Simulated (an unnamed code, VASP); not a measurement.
# Fe, level by level in two programs

```
Fe
1.0
     0.00000    1.94174    1.96511
     1.49844    0.00000    1.96511
     1.49844    1.94174    0.00000
Fe
1
Direct
  0.00000 0.00000 0.00000
```

Single points on this cell with VASP 6.6.1 and the unnamed code. Each row is one pair of runs. Alike in all rows: spin: collinear, typed start.

```csv
level,k mesh,smearing,"VASP's potentials, cutoff","unnamed code's potentials, cutoff","gap on the k mesh at the Fermi level (eV), VASP","gap on the k mesh at the Fermi level (eV), the unnamed code","pressure (GPa), VASP","pressure (GPa), the unnamed code","net moment per atom (μB), VASP","net moment per atom (μB), the unnamed code"
PBE,11 × 11 × 11,"fermi-dirac, width 0.05 eV","VASP PAW PBE potentials, release 64 (Fe_sv), 690 eV","unnamed-code PAW, 420 eV",-,-,-2.2,-0.6,2.20,2.20
r2SCANh,7 × 7 × 7,"fermi-dirac, width 0.05 eV","VASP PAW PBE potentials, release 64 (Fe), 520 eV","unnamed-code PAW, 500 eV",none,none,13.5,13.8,2.87,2.87
r2SCAN50,7 × 7 × 7,"fermi-dirac, width 0.05 eV","VASP PAW PBE potentials, release 64 (Fe), 500 eV","unnamed-code PAW, 500 eV",none,none,23.7,19.9,2.95,2.92
PBE,13 × 13 × 13,"gaussian, width 0.011 eV","VASP PAW PBE potentials, release 64 (Fe_sv), 690 eV","unnamed-code PAW, 420 eV",none,none,-2.9,-1.3,2.17,2.17
PBE,13 × 13 × 13,"gaussian, width 0.023 eV","VASP PAW PBE potentials, release 64 (Fe), 520 eV","unnamed-code PAW, 420 eV",none,none,-1.4,-1.3,2.19,2.17
PBE,13 × 13 × 13,"gaussian, width 0.024 eV","VASP PAW PBE potentials, release 64 (Fe), 520 eV","unnamed-code PAW, 420 eV",none,none,-1.2,-1.3,2.19,2.17
PBE,13 × 13 × 13,"gaussian, width 0.025 eV","VASP PAW PBE potentials, release 64 (Fe), 520 eV","unnamed-code PAW, 420 eV",none,none,-1.4,-1.3,2.19,2.17
PBE,13 × 13 × 13,"gaussian, width 0.026 eV","VASP PAW PBE potentials, release 64 (Fe), 520 eV","unnamed-code PAW, 420 eV",none,none,-1.1,-1.3,2.19,2.17
```

Pressure (GPa): the two programs differ by at most 3.84; net moment per atom (μB): the two programs differ by at most 0.035.

VASP's potentials hold 8 valence electrons a cell and the unnamed code's 16 in some rows, so a difference there can come from the potentials and not from the codes.

A gap of «none» marks a metal or a gap that the smearing closes.

The k mesh is coarse in some rows, so the values compare programs but aren't converged. Noted on the unnamed code's runs: the magnetic or orbital state may not be the lowest.

Wall times: PBE single point in the unnamed code (6 runs), 1.5 to 6.5 s each on 2 threads; r2SCAN50 single point in the unnamed code, 61 s on one NVIDIA H100 GPU, with 2 threads; r2SCANh single point in the unnamed code, 65 s on one NVIDIA H100 GPU, with 2 threads. They ran on 1 to 8 threads or MPI ranks of various AMD EPYC, Arm Neoverse and Intel Xeon processors, plus one NVIDIA H100 GPU for 2 of the runs. Each time covers all that its run computed. The hosts were shared, so the times are rough. The unnamed code was a development build.
